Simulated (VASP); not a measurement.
# HgTe (P1) in VASP: single point with r2SCAN

Aim: the single point of HgTe with r2SCAN.

Everything below comes from runs of VASP 6.6.1. Logs are shortened: lines on timing, memory, paths and dates and some standing lists are left out, and cuts for length are marked.

**1. The cell of the first run**

The typed cell holds 16 atoms: a = 8.608 Å, b = 8.608 Å, c = 8.608 Å, α = 60.00°, β = 60.00°, γ = 60.00°.

**2. Single point, r2SCAN**

POSCAR

```
HgTe
1.0
    0.0000000000      6.0869045650      6.0869045650
    6.0869045650      0.0000000000      6.0869045650
    6.0869045650      6.0869045650      0.0000000000
Hg Te
8 8
Direct
    0.0016459926     -0.0009796441     -0.0032044202
    0.0012278819      0.0049052847      0.4952806419
   -0.0019366987      0.4954068965      0.0093442405
   -0.0032421241      0.4957502566      0.5018789875
    0.4977990812     -0.0005453511      0.0004354430
    0.4987971255     -0.0046042286      0.5005725763
    0.5026841586      0.5039136834     -0.0036986780
    0.4977408414      0.5063000359      0.4969018271
    0.2452841973      0.2534908316      0.2521858990
    0.2548696112      0.2491006691      0.7518721464
    0.2496070842      0.7508577556      0.2501303386
    0.2439643967      0.7573557217      0.7481717433
    0.7505898854      0.2551761710      0.2539527248
    0.7507292009      0.2433884061      0.7476916964
    0.7554039908      0.7439388858      0.2562438729
    0.7578575367      0.7464606109      0.7436649370
```

INCAR.step1

```
ALGO = Normal
EDIFF = 1E-4
ENCUT = 520
GGA = PE
ISMEAR = -1
LASPH = T
LCHARG = F
LREAL = Auto
LWAVE = T
NBANDS = 86
NELM = 100
PREC = Accurate
SIGMA = 0.02
```

INCAR.step2

```
ALGO = Normal
EDIFF = 1E-6
ENCUT = 520
ISIF = 2
ISMEAR = -1
ISTART = 1
LASPH = T
LCHARG = T
LELF = T
LMIXTAU = T
LREAL = Auto
LVHAR = T
LWAVE = F
METAGGA = R2SCAN
NBANDS = 86
NELM = 100
PREC = Accurate
SIGMA = 0.02
```

KPOINTS

```
k-points
0
Gamma
  2 2 2
```

Potentials or basis: VASP PAW PBE potentials, release 64 (Hg, Te).

Started as:

```console
$ cat potpaw_PBE.64/Hg/POTCAR potpaw_PBE.64/Te/POTCAR > POTCAR
$ cp INCAR.step1 INCAR
$ mpirun -np 1 vasp_std > vasp.out
$ cp INCAR.step2 INCAR
$ mpirun -np 1 vasp_std > vasp.out
```

OUTCAR:

```text
EDIFF = 1E-6
   ENCUT = 520
   ISIF = 2
   ISMEAR = -1
   ISTART = 1
   LASPH = T
   LREAL = Auto
   METAGGA = R2SCAN
   NELM = 100
   PREC = Accurate

 ion  position               nearest neighbor table
   1  0.002  0.999  0.997-  12 2.98  14 3.04  11 3.05  15 3.05  10 3.06  13 3.12
   2  0.001  0.005  0.495-  14 2.99  13 3.00   9 3.00  12 3.02  11 3.04  16 3.06
   3  0.998  0.495  0.009-  13 2.97   9 2.98  15 3.02  10 3.07  16 3.08  12 3.09
   4  0.997  0.496  0.502-  15 2.96   9 2.99  16 3.00  14 3.03  11 3.09  10 3.09
   5  0.498  0.999  0.000-  10 2.99  11 3.02  14 3.02   9 3.08  16 3.10  15 3.13
   6  0.499  0.995  0.501-  12 3.00  15 3.02   9 3.06  16 3.06  10 3.07  13 3.12
[... 8 lines left out ...]
  15  0.755  0.744  0.256-   4 2.96   3 3.02   8 3.02   6 3.02   1 3.05   5 3.13
  16  0.758  0.746  0.744-   4 3.00   7 3.03   2 3.06   6 3.06   3 3.08   5 3.10

  LATTYP: Found a face centered cubic cell.
 ALAT       =    12.1738091300

  Lattice vectors:

 A1 = (   0.0000000000,   6.0869045650,   6.0869045650)
 A2 = (   6.0869045650,   0.0000000000,   6.0869045650)
 A3 = (   6.0869045650,   6.0869045650,   0.0000000000)

Analysis of symmetry for initial positions (statically):
=====================================================================
 Subroutine PRICEL returns:
 Original cell was already a primitive cell.

 Routine SETGRP: Setting up the symmetry group for a
 face centered cubic supercell.

 Subroutine GETGRP returns: Found  1 space group operations
 (whereof  1 operations were pure point group operations)
 out of a pool of 48 trial point group operations.

The static configuration has the point symmetry C_1 .

Analysis of symmetry for dynamics (positions and initial velocities):
=====================================================================
 Subroutine PRICEL returns:
 Original cell was already a primitive cell.

 Routine SETGRP: Setting up the symmetry group for a
 face centered cubic supercell.

 Subroutine GETGRP returns: Found  1 space group operations
 (whereof  1 operations were pure point group operations)
 out of a pool of 48 trial point group operations.

The dynamic configuration has the point symmetry C_1 .

 Subroutine INISYM returns: Found  1 space group operations
 (whereof  1 operations are pure point group operations),
 and found     1 'primitive' translations

----------------------------------------------------------------------------------------

                                     Primitive cell

  volume of cell :     451.0446

  direct lattice vectors                    reciprocal lattice vectors
     0.000000000  6.086904565  6.086904565    -0.082143558  0.082143558  0.082143558
     6.086904565  0.000000000  6.086904565     0.082143558 -0.082143558  0.082143558
     6.086904565  6.086904565  0.000000000     0.082143558  0.082143558 -0.082143558

  length of vectors
     8.608182989  8.608182989  8.608182989     0.142276816  0.142276816  0.142276816

  position of ions in fractional coordinates (direct lattice)
     0.001645993  0.999020356  0.996795580
     0.001227882  0.004905285  0.495280642
     0.998063301  0.495406897  0.009344240
     0.996757876  0.495750257  0.501878987
     0.497799081  0.999454649  0.000435443
     0.498797125  0.995395771  0.500572576
[... 8 lines left out ...]
     0.755403991  0.743938886  0.256243873
     0.757857537  0.746460611  0.743664937

  ion indices of the primitive-cell ions
   primitive index   ion index
                 1           1
                 2           2
                 3           3
                 4           4
                 5           5
                 6           6
[... 8 lines left out ...]
                15          15
                16          16

----------------------------------------------------------------------------------------

 KPOINTS: k-points

Automatic generation of k-mesh.
 Grid dimensions read from file:
 generate k-points for:    2    2    2

 Generating k-lattice:

  Cartesian coordinates                     Fractional coordinates (reciprocal lattice)
    -0.041071779  0.041071779  0.041071779     0.500000000  0.000000000  0.000000000
     0.041071779 -0.041071779  0.041071779     0.000000000  0.500000000  0.000000000
     0.041071779  0.041071779 -0.041071779     0.000000000  0.000000000  0.500000000

  Length of vectors
     0.071138408  0.071138408  0.071138408

  Shift w.r.t. Gamma in fractional coordinates (k-lattice)
     0.000000000  0.000000000  0.000000000

 Subroutine IBZKPT returns following result:
 ===========================================

 Found      8 irreducible k-points:

 Following reciprocal coordinates:
            Coordinates               Weight
  0.000000  0.000000  0.000000      1.000000
  0.500000  0.000000  0.000000      1.000000
  0.000000  0.500000  0.000000      1.000000
  0.000000  0.000000  0.500000      1.000000
  0.500000  0.500000  0.500000      1.000000
  0.500000  0.500000  0.000000      1.000000
  0.000000  0.500000  0.500000      1.000000
  0.500000  0.000000  0.500000      1.000000
   k-points           NKPTS =      8   k-points in BZ     NKDIM =      8   number of bands    NBANDS=     86
   number of dos      NEDOS =    301   number of ions     NIONS =     16
   total plane-waves  NPLWV = 262144
   dimension x,y,z NGX =    64 NGY =   64 NGZ =   64
   dimension x,y,z NGXF=   128 NGYF=  128 NGZF=  128
   ions per type =               8   8
   NGX,Y,Z   is equivalent  to a cutoff of  12.36, 12.36, 12.36 a.u.
   NGXF,Y,Z  is equivalent  to a cutoff of  24.72, 24.72, 24.72 a.u.
 SYSTEM =  unknown system
   PREC   = accura    normal or accurate (medium, high low for compatibility)
   ISTART =      1    job   : 0-new  1-cont  2-samecut
   ICHARG =      0    charge: 1-file 2-atom 10-const
   ISPIN  =      1    spin polarized calculation?
   LNONCOLLINEAR =      F non collinear calculations
   LSORBIT =      F    spin-orbit coupling
   LASPH  =      T    aspherical Exc in radial PAW
   ENCUT  =  520.0 eV  38.22 Ry    6.18 a.u.  16.01 16.01 16.01*2*pi/ulx,y,z
   NELM   =    100;   NELMIN=  2; NELMDL=  0     # of ELM steps
   EDIFF  = 0.1E-05   stopping-criterion for ELM
   LREAL  =      T    real-space projection
   EDIFFG = 0.1E-04   stopping-criterion for IOM
   NSW    =      0    number of steps for IOM
   IBRION =     -1    ionic relax: 0-MD 1-quasi-New 2-CG
   NFREE  =      0    steps in history (QN), initial steepest desc. (CG)
   ISIF   =      2    stress and relaxation
   ISYM   =      2    0-nonsym 1-usesym 2-fastsym
   POTIM  = 0.5000    time-step for ionic-motion
   TEBEG  =    0.0;   TEEND  =   0.0 temperature during run
   PSTRESS=    0.0 pullay stress
   NELECT =     144.0000    total number of electrons
   NUPDOWN=      -1.0000    fix difference up-down
   EMIN   =  10.00;   EMAX   =-10.00  energy-range for DOS
   EFERMI =   0.00;   METHOD = LEGACY
   ISMEAR =    -1;   SIGMA  =   0.02  broadening in eV -4-tet -1-fermi 0-gaus
   EFERMI_NEDOS =   21; number of points for ismear=-14 and -15
   IALGO  =     38    algorithm
   IMIX   =      4    mixing-type and parameters
     AMIX     =   0.40;   BMIX     =  1.00
     AMIX_MAG =   1.60;   BMIX_MAG =  1.00
  volume/ion in A,a.u.               =      28.19       190.24
  Fermi-wavevector in a.u.,A,eV,Ry     =   1.118895  2.114404 17.033475  1.251925
  Thomas-Fermi vector in A             =   2.255529
   LORBIT       =      0    0 simple, 1 ext, 2 COOP (PROOUT), +10 PAW based schemes
   METAGGA = R2SCAN    functional components
   LHFCALC =     F    Hartree Fock is set to
   AEXX    =    0.0000 exact exchange contribution
   IVDW    =     0    specifies the selected vdW correction
   LEPSILON=     F    determine dielectric tensor
   LRPA    =     F    only Hartree local field effects (RPA)
 non-spin polarized calculation
  energy-cutoff  :      520.00
  volume of cell :      451.04
 maximum number of plane-waves:     12150
   NGX = 33   NGY = 33   NGZ = 33

 number of electron     143.9999998 magnetization

 Free energy of the ion-electron system (eV)
  ---------------------------------------------------
  ext. energy  EPLUGINS =         0.00000000
  ---------------------------------------------------
  free energy    TOTEN  =      -597.50191902 eV

  energy without entropy =     -597.47427620  energy(sigma->0) =     -597.48809761

 E-fermi :   4.6082     XC(G=0): -10.4386

 val. band max:        4.6071175772   @ k =   0.0000   0.0000   0.0000
 cond. band min:       4.6100462565   @ k =   0.0000   0.0000   0.0000
 fundamental gap:      0.0029286793
 Fermi energy:         4.6081591321

 k-point     1 :       0.0000    0.0000    0.0000
  band No.  band energies     occupation
      1      -8.1439      2.00000
      2      -7.0696      2.00000
      3      -7.0654      2.00000
      4      -7.0588      2.00000
      5      -6.8075      2.00000
      6      -6.8064      2.00000
[... 76 lines left out ...]
     83       8.2665      0.00000
     84       8.2891      0.00000

 k-point     2 :       0.5000    0.0000    0.0000
  band No.  band energies     occupation
      1      -7.6353      2.00000
      2      -7.5621      2.00000
      3      -7.0013      2.00000
      4      -6.9836      2.00000
      5      -6.9513      2.00000
      6      -6.9425      2.00000
[... 76 lines left out ...]
     83       9.8577      0.00000
     84       9.8903      0.00000

 k-point     3 :       0.0000    0.5000    0.0000
  band No.  band energies     occupation
      1      -7.6070      2.00000
      2      -7.5938      2.00000
      3      -6.9876      2.00000
      4      -6.9848      2.00000
      5      -6.9552      2.00000
      6      -6.9413      2.00000
[... 76 lines left out ...]
     83       9.8980      0.00000
     84       9.9216      0.00000

 k-point     4 :       0.0000    0.0000    0.5000
  band No.  band energies     occupation
      1      -7.6401      2.00000
      2      -7.5558      2.00000
      3      -7.0045      2.00000
      4      -6.9756      2.00000
      5      -6.9603      2.00000
      6      -6.9484      2.00000
[... 76 lines left out ...]
     83       9.8618      0.00000
     84       9.8841      0.00000

 k-point     5 :       0.5000    0.5000    0.5000
  band No.  band energies     occupation
      1      -7.6409      2.00000
      2      -7.5550      2.00000
      3      -7.0014      2.00000
      4      -6.9872      2.00000
      5      -6.9600      2.00000
      6      -6.9362      2.00000
[... 76 lines left out ...]
     83       9.8586      0.00000
     84       9.9043      0.00000

 k-point     6 :       0.5000    0.5000    0.0000
  band No.  band energies     occupation
      1      -7.5338      2.00000
      2      -7.5084      2.00000
      3      -7.0590      2.00000
      4      -7.0407      2.00000
      5      -7.0297      2.00000
      6      -6.9983      2.00000
[... 76 lines left out ...]
     83       9.0889      0.00000
     84       9.1728      0.00000

 k-point     7 :       0.0000    0.5000    0.5000
  band No.  band energies     occupation
      1      -7.5426      2.00000
      2      -7.4962      2.00000
      3      -7.0688      2.00000
      4      -7.0305      2.00000
      5      -7.0286      2.00000
      6      -7.0061      2.00000
[... 76 lines left out ...]
     83       9.1094      0.00000
     84       9.1581      0.00000

 k-point     8 :       0.5000    0.0000    0.5000
  band No.  band energies     occupation
      1      -7.5442      2.00000
      2      -7.4952      2.00000
      3      -7.0637      2.00000
      4      -7.0374      2.00000
      5      -7.0346      2.00000
      6      -6.9969      2.00000
[... 76 lines left out ...]
     83       9.1169      0.00000
     84       9.1424      0.00000
 [bands above 84 left out]

------------------------ aborting loop because EDIFF is reached ----------------------------------------

  FORCE on cell =-STRESS in cart. coord.  units (eV):
  Direction    XX          YY          ZZ          XY          YZ          ZX
  --------------------------------------------------------------------------------------
  -------------------------------------------------------------------------------------
  Total        4.8918973      5.1084746      5.2753873     -0.0083286      0.0062994      0.0211406
  in kB       17.3767455     18.1460603     18.7389587     -0.0295844      0.0223764      0.0750945
  external PRESSURE =      18.0872549 kB  Pullay stress =       0.0000000 kB

 VOLUME and BASIS-vectors are now :
 -----------------------------------------------------------------------------
  energy-cutoff  :      520.00
  volume of cell :      451.04
      direct lattice vectors                 reciprocal lattice vectors
     0.000000000  6.086904565  6.086904565    -0.082143558  0.082143558  0.082143558
     6.086904565  0.000000000  6.086904565     0.082143558 -0.082143558  0.082143558
     6.086904565  6.086904565  0.000000000     0.082143558  0.082143558 -0.082143558

 POSITION                                       TOTAL-FORCE (eV/Angst)
 -----------------------------------------------------------------------------------
     12.14834      6.07742      6.09096         0.130153     -0.025589      0.051076
      3.04458      3.02220      0.03733        -0.054316      0.018318     -0.067459
      3.07237      6.13199      9.09061        -0.109445     -0.141266      0.079356
      6.07247      9.12206      9.08475         0.046273      0.139203      0.052441
      6.08624      3.03271      9.11364        -0.048091      0.045978     -0.028262
      9.10582      6.08307      9.09501         0.090662      0.059336      0.072286
[... 8 lines left out ...]
      6.08802      6.15780      9.12636         0.125421     -0.266596      0.054756
      9.07025      9.13962      9.15664        -0.036935      0.042887     -0.175147
 -----------------------------------------------------------------------------------
    total drift:                               -0.003961      0.001758      0.002108

  FREE ENERGIE OF THE ION-ELECTRON SYSTEM (eV)
  ---------------------------------------------------
  free  energy   TOTEN  =      -597.5019190221 eV

  energy  without entropy=     -597.4742761954  energy(sigma->0) =     -597.48809761
```

It took 25 min on 1 thread of Intel Xeon Platinum 8488C (Sapphire Rapids), shared host; peak memory 0.72 GiB.

Results:

```
Free energy            : -597.5019 eV
Pressure               : 1.8 GPa
Largest force          : 0.353 eV/Å
Band gap on the k mesh : 0.00 eV
```

Forces in eV/Å, atoms in the order of the input:
```
Hg   0.130 -0.026  0.051
Hg  -0.054  0.018 -0.067
Hg  -0.109 -0.141  0.079
Hg   0.046  0.139  0.052
Hg  -0.048  0.046 -0.028
Hg   0.091  0.059  0.072
Hg  -0.028 -0.005 -0.009
Hg   0.000  0.039 -0.075
Te  -0.004  0.158  0.251
Te  -0.034 -0.082 -0.043
Te  -0.066 -0.031  0.199
Te  -0.103  0.114 -0.038
Te  -0.188 -0.187 -0.144
Te   0.278  0.121 -0.181
Te   0.125 -0.267  0.055
Te  -0.037  0.043 -0.175
```

Stress tensor (GPa, compression positive):
```
1.74 0.00 0.01
0.00 1.81 0.00
0.01 0.00 1.87
```

Caveat: the k points lie up to 0.45 Å⁻¹ apart; the PAW data sets were made with another functional, which shifts forces and pressure a little; spin-orbit coupling is left out, which moves the levels of the heavy elements.
